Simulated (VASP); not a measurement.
A run of VASP 6.6.1 is set up as follows.

Contents of INCAR:

```
  PREC = Accurate
  ENCUT = 400
  EDIFF = 1E-6
  ISMEAR = -1
  SIGMA = 0.02
  LREAL = False
  LASPH = True
  NELM = 120
  ALGO = Normal
  ISIF = 2
  LWAVE = False
  LCHARG = True
  LDIPOL = True
  IDIPOL = 3
  DIPOL = 0.5 0.5 0.302
  GGA = PS
  LELF = True
  LVHAR = True
  LVACPOTAV = True
  NBANDS = 17
  GGA_COMPAT = False
  NELMDL = -8
```

KPOINTS

```
regular mesh
0
Gamma
  6 6 1
```

File POSCAR:

```
SnTe
1.0
    4.0870093161      0.0000000000      0.0000000000
   -2.0435046581      3.5394538932      0.0000000000
    0.0000000000      0.0000000000     27.1593486940
Sn Te
1 1
Direct
    0.3333333333      0.6666666667      0.2708282355
    0.6666666667      0.3333333333      0.3330154054
```

Potentials or basis: VASP PAW PBE potentials, release 64 (Sn_d, Te).

Launch:

```sh
$ cat potpaw_PBE.64/Sn_d/POTCAR potpaw_PBE.64/Te/POTCAR > POTCAR
$ mpirun -np 1 vasp_std > vasp.out
```

Problem. What does it give for the band gap on the k mesh?

Solution. 1.74 eV (least direct gap 2.18 eV).

Problem. What does it give for the largest force?

Solution. 0.040 eV/Å.

Forces in eV/Å, atoms in the order of the input:
```
Sn   0.000  0.000 -0.040
Te   0.000  0.000  0.040
```

Caveat: the PAW data sets were made with another functional, which shifts forces and pressure a little; spin-orbit coupling is left out, which moves the levels of the heavy elements.

Cost: the PBEsol single point behind this (2 atoms in its input) took 1.7 min (wall time) on one MPI rank of Intel Xeon 8481C. The host was shared, so the time is rough.
